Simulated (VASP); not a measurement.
# ZrTeSe in VASP: single point with PBE

Aim: the single point of ZrTeSe with PBE.

Everything below comes from runs of VASP 6.6.1. Logs are shortened: lines on timing, memory, paths and dates and some standing lists are left out, and cuts for length are marked.

## (1) The cell of the first run

The cell holds a slab with vacuum, 3 atoms: a = 3.922 Å, b = 3.922 Å, c = 31.086 Å, α = 90.00°, β = 90.00°, γ = 120.00°.

## (2) Single point, PBE

Input file INCAR:

```
SYSTEM = ZrTeSe
PREC = Accurate
ENCUT = 520
EDIFF = 1E-6
ISMEAR = -1
SIGMA = 0.02
LREAL = .FALSE.
LASPH = .TRUE.
NELM = 100
ALGO = Normal
ISIF = 2
LWAVE = .FALSE.
LCHARG = .FALSE.
LDIPOL = .TRUE.
IDIPOL = 3
DIPOL = 0.5 0.5 0.290
GGA = PE
NBANDS = 19
```

Input file KPOINTS:

```
Automatic mesh
0
G
  12 12 1
  0 0 0
```

Input file POSCAR:

```
ZrTeSe
1.0
    3.9220400166      0.0000000000      0.0000000000
   -1.9610200083      3.3965862890      0.0000000000
    0.0000000000      0.0000000000     31.0863133048
Zr Se Te
1 1 1
Direct
    0.0000000000      0.0000000000      0.2937718916
    0.3333333333      0.6666666667      0.3404669857
    0.6666666667      0.3333333333      0.2343105622
```

Potentials or basis: VASP PAW PBE potentials, release 64 (Zr_sv, Se, Te).

Command:

```console
$ cat potpaw_PBE.64/Zr_sv/POTCAR potpaw_PBE.64/Se/POTCAR potpaw_PBE.64/Te/POTCAR > POTCAR
$ mpirun -np 1 vasp_std > vasp.out
```

OUTCAR:

```text
SYSTEM = ZrTeSe
   PREC = Accurate
   ENCUT = 520
   EDIFF = 1E-6
   ISMEAR = -1
   LREAL = .FALSE.
   LASPH = .TRUE.
   NELM = 100
   ISIF = 2
   GGA = PE

 ion  position               nearest neighbor table
   1  0.000  0.000  0.294-   2 2.69   2 2.69   2 2.69   3 2.92   3 2.92   3 2.92
   2  0.333  0.667  0.340-   1 2.69   1 2.69   1 2.69
   3  0.667  0.333  0.234-   1 2.92   1 2.92   1 2.92

  LATTYP: Found a hexagonal cell.
 ALAT       =     3.9220400166
 C/A-ratio  =     7.9260571471

  Lattice vectors:

 A1 = (   3.9220400166,   0.0000000000,   0.0000000000)
 A2 = (  -1.9610200083,   3.3965862890,   0.0000000000)
 A3 = (   0.0000000000,   0.0000000000,  31.0863133048)

Analysis of symmetry for initial positions (statically):
=====================================================================
 Subroutine PRICEL returns:
 Original cell was already a primitive cell.

 Routine SETGRP: Setting up the symmetry group for a
 hexagonal supercell.

 Subroutine GETGRP returns: Found  6 space group operations
 (whereof  6 operations were pure point group operations)
 out of a pool of 24 trial point group operations.

The static configuration has the point symmetry C_3v.

Analysis of symmetry for dynamics (positions and initial velocities):
=====================================================================
 Subroutine PRICEL returns:
 Original cell was already a primitive cell.

 Routine SETGRP: Setting up the symmetry group for a
 hexagonal supercell.

 Subroutine GETGRP returns: Found  6 space group operations
 (whereof  6 operations were pure point group operations)
 out of a pool of 24 trial point group operations.

The dynamic configuration has the point symmetry C_3v.

 Subroutine INISYM returns: Found  6 space group operations
 (whereof  6 operations are pure point group operations),
 and found     1 'primitive' translations

----------------------------------------------------------------------------------------

                                     Primitive cell

  volume of cell :     414.1178

  direct lattice vectors                    reciprocal lattice vectors
     3.922040017  0.000000000  0.000000000     0.254969352  0.147206624  0.000000000
    -1.961020008  3.396586289  0.000000000     0.000000000  0.294413248  0.000000000
     0.000000000  0.000000000 31.086313305     0.000000000  0.000000000  0.032168498

  length of vectors
[... 83 lines left out ...]
   NFREE  =      0    steps in history (QN), initial steepest desc. (CG)
   ISIF   =      2    stress and relaxation
   ISYM   =      2    0-nonsym 1-usesym 2-fastsym
   POTIM  = 0.5000    time-step for ionic-motion
   TEBEG  =    0.0;   TEEND  =   0.0 temperature during run
   PSTRESS=    0.0 pullay stress
   NELECT =      24.0000    total number of electrons
   NUPDOWN=      -1.0000    fix difference up-down
   EMIN   =  10.00;   EMAX   =-10.00  energy-range for DOS
   EFERMI =   0.00;   METHOD = LEGACY
   ISMEAR =    -1;   SIGMA  =   0.02  broadening in eV -4-tet -1-fermi 0-gaus
   EFERMI_NEDOS =   21; number of points for ismear=-14 and -15
   IALGO  =     38    algorithm
   IMIX   =      4    mixing-type and parameters
     AMIX     =   0.40;   BMIX     =  1.00
     AMIX_MAG =   1.60;   BMIX_MAG =  1.00
  volume/ion in A,a.u.               =     138.04       931.53
  Fermi-wavevector in a.u.,A,eV,Ry     =   0.633535  1.197208  5.460924  0.401367
  Thomas-Fermi vector in A             =   1.697224
   LORBIT       =      0    0 simple, 1 ext, 2 COOP (PROOUT), +10 PAW based schemes
   GGA     = PE    functional components
   LHFCALC =     F    Hartree Fock is set to
   AEXX    =    0.0000 exact exchange contribution
   IVDW    =     0    specifies the selected vdW correction
   LEPSILON=     F    determine dielectric tensor
   LRPA    =     F    only Hartree local field effects (RPA)
 non-spin polarized calculation
  energy-cutoff  :      520.00
  volume of cell :      414.12
 maximum number of plane-waves:     11221
 NGX is ok and might be reduce to    30
   NGX = 15   NGY = 15   NGZ =115

 dipolmoment           0.000000      0.000000      0.000019 electrons x Angstroem

 number of electron      23.9999999 magnetization

 dipolmoment           0.000000      0.000000     -0.000982 electrons x Angstroem

 Free energy of the ion-electron system (eV)
  ---------------------------------------------------
  ext. energy  EPLUGINS =         0.00000000
  ---------------------------------------------------
  free energy    TOTEN  =       -18.52124772 eV

  energy without entropy =      -18.51990748  energy(sigma->0) =      -18.52057760

 E-fermi :  -2.6949     XC(G=0):  -2.3093

 val. band max:       -3.0108212789   @ k =   0.0833  -0.0000   0.0000
 cond. band min:      -2.6835959660   @ k =   0.5000   0.0000   0.0000
 fundamental gap:      0.3272253130
 Fermi energy:        -2.6949381327

 k-point     1 :       0.0000    0.0000    0.0000
  band No.  band energies     occupation
      1     -52.6306      2.00000
      2     -30.6486      2.00000
      3     -30.5932      2.00000
      4     -30.5932      2.00000
      5     -15.9224      2.00000
      6     -13.8898      2.00000
[... 395 lines left out ...]
      6     -12.9979      2.00000
[... 11 lines left out ...]
     18       3.0380      0.00000
     19       3.9931      0.00000

------------------------ aborting loop because EDIFF is reached ----------------------------------------

 vacuum level on the upper side and lower side of the slab       (xc-potential included)        -0.013         0.000

  FORCE on cell =-STRESS in cart. coord.  units (eV):
  Direction    XX          YY          ZZ          XY          YZ          ZX
  --------------------------------------------------------------------------------------
  -------------------------------------------------------------------------------------
  Total       -0.1223834     -0.1223834      0.5670314      0.0000000      0.0000000      0.0000000
  in kB       -0.4734884     -0.4734884      2.1937835      0.0000000      0.0000000      0.0000000
  external PRESSURE =       0.4156023 kB  Pullay stress =       0.0000000 kB

 VOLUME and BASIS-vectors are now :
 -----------------------------------------------------------------------------
  energy-cutoff  :      520.00
  volume of cell :      414.12
      direct lattice vectors                 reciprocal lattice vectors
     3.922040017  0.000000000  0.000000000     0.254969352  0.147206624  0.000000000
    -1.961020008  3.396586289  0.000000000     0.000000000  0.294413248  0.000000000
     0.000000000  0.000000000 31.086313305     0.000000000  0.000000000  0.032168498

 POSITION                                       TOTAL-FORCE (eV/Angst)
 -----------------------------------------------------------------------------------
      0.00000      0.00000      9.13229         0.000000      0.000000      0.093558
     -0.00000      2.26439     10.58386        -0.000000      0.000000      0.123284
      1.96102      1.13220      7.28385         0.000000     -0.000000     -0.216842
 -----------------------------------------------------------------------------------
    total drift:                                0.000000     -0.000000     -0.000302

  FREE ENERGIE OF THE ION-ELECTRON SYSTEM (eV)
  ---------------------------------------------------
  free  energy   TOTEN  =       -18.5212477213 eV

  energy  without entropy=      -18.5199074807  energy(sigma->0) =      -18.52057760

 vacuum level on the upper side and lower side of the slab         2.148         2.161
```

OSZICAR:

```text
N       E                     dE             d eps       ncg     rms          rms(c)
DAV:   1     0.162547387741E+03    0.16255E+03   -0.92939E+03   890   0.884E+02
DAV:   2    -0.944831022309E-01   -0.16264E+03   -0.15845E+03  1021   0.194E+02
DAV:   3    -0.189059060032E+02   -0.18811E+02   -0.18759E+02  1240   0.611E+01
[... 14 lines left out ...]
DAV:  18    -0.185212183456E+02   -0.91448E-05   -0.59567E-08   756   0.125E-03    0.166E-03
DAV:  19    -0.185212384647E+02   -0.20119E-04   -0.92572E-07   730   0.235E-03    0.701E-04
DAV:  20    -0.185212418404E+02   -0.33758E-05   -0.57429E-08   709   0.835E-04    0.407E-04
DAV:  21    -0.185212467365E+02   -0.48961E-05   -0.15953E-07   679   0.974E-04    0.212E-04
DAV:  22    -0.185212477213E+02   -0.98477E-06   -0.10290E-08   678   0.327E-04
   1 F= -.18521248E+02 E0= -.18520578E+02  d E =-.134024E-02
```

It took 12 min on 1 thread of AMD EPYC, shared host; peak memory 0.57 GiB.

What came out:

```yaml
Free_energy: -18.5212 eV
Largest_force: 0.217 eV/Å
Band_gap_on_the_k_mesh: zero (bands 12 and 13 overlap by 0.02 eV)
```

Forces in eV/Å, atoms in the order of the input:
```
Zr   0.000  0.000  0.094
Se   0.000  0.000  0.123
Te   0.000  0.000 -0.217
```

Levels at points of the mesh, in eV from the Fermi level:
```tsv
k point	band 8	band 9	band 10	band 11	band 12	band 13	band 14	band 15	band 16	band 17
(0.00, 0.00, 0.00)	-2.99	-2.99	-1.59	0.04	0.04	0.51	0.51	1.13	3.67	3.86
(0.50, 0.00, 0.00)	-3.64	-2.92	-2.88	-1.89	-1.20	0.01	1.83	2.11	3.92	4.01
```

Caveat: spin-orbit coupling is left out, which moves the levels of the heavy elements.
